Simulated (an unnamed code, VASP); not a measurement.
MnS in VASP and in the unnamed code

The input INCAR:

```
PREC = Accurate
ENCUT = 500
EDIFF = 1E-6
ISMEAR = 0
SIGMA = 0.05
LREAL = False
LASPH = True
NELM = 200
ALGO = Normal
ISIF = 2
LWAVE = False
LCHARG = False
ISPIN = 2
MAGMOM = 5 0
LORBIT = 11
LMAXMIX = 4
GGA = PE
NBANDS = 20
GGA_COMPAT = False
```

File KPOINTS:

```
regular mesh
0
Gamma
  8 8 8
```

Contents of POSCAR:

```
MnS
1.0
    0.0000000000      2.6122498864      2.6122498864
    2.6122498864      0.0000000000      2.6122498864
    2.6122498864      2.6122498864      0.0000000000
Mn S
1 1
Direct
    0.0000000000      0.0000000000      0.0000000000
    0.5000000000      0.5000000000      0.5000000000
```

Input for the unnamed code:

```yaml
crystal:
  lattice:
    - [0.0, 2.6122498864, 2.6122498864]
    - [2.6122498864, 0.0, 2.6122498864]
    - [2.6122498864, 2.6122498864, 0.0]
  atoms:
    - { symbol: Mn, position: [0.0, 0.0, 0.0], spin: 5.0 }
    - { symbol: S, position: [0.5, 0.5, 0.5] }
basis:
  ecutwfc: 420
  ecutrho_ratio: 4
kpoints:
  mp_grid: { grid: [8, 8, 8] }
hamiltonian:
  xc: pbe
scf:
  occupations: { method: gaussian, width: 0.05 }
output:
  forces: true
  stress: true
  eigenvalues: true
  populations: true
magnetization:
  spin_polarized: true
```

Alike in both runs: task single point; functional PBE; k mesh 8 × 8 × 8; occupations gaussian, width 0.05 eV; collinear spin.

```csv
,VASP,unnamed code
version,VASP 6.6.1,unnamed code
potentials or method,"VASP PAW PBE potentials, release 64 (Mn_pv, S)","scalar-relativistic, plane waves, PAW"
plane-wave cutoff (eV),500,420
valence electrons in the cell,19,21
```

The unnamed code gave:

- gap on the k mesh at the Fermi level (eV): none
- pressure (GPa): -3.9
- net moment per atom (μB): 2.35
- size of the moment on the site where the two differ most (μB): 4.21

Task: Which values does VASP return?

Result: gap on the k mesh at the Fermi level (eV): none; pressure (GPa): -3.9; net moment per atom (μB): 2.35; size of the moment on the site where the two differ most (μB): 4.25.

Site moments also hang on the region over which each program counts them. A gap of «none» marks a metal or a gap that the smearing closes. VASP's potentials hold 19 valence electrons a cell and the unnamed code's 21, so a difference there can come from the potentials and not from the codes.

How long it took:

|  | VASP | unnamed code |
| --- | --- | --- |
| wall time | not given | 1.8 s |
| run on | 1 core | 4 threads |
| processor | Intel Xeon 8259CL | Arm Neoverse V2 |
| launch command | `mpirun -np 1 vasp_std > vasp.out` | `dft run input.yaml --threads 4 --pin off --max-ram 8192MiB --backend cpu --events-out ev --progress --plain --runs-dir out` |

Each run was timed once on a shared host, so it is rough. A run may also have computed things that aren't shown. The unnamed code was a development build.
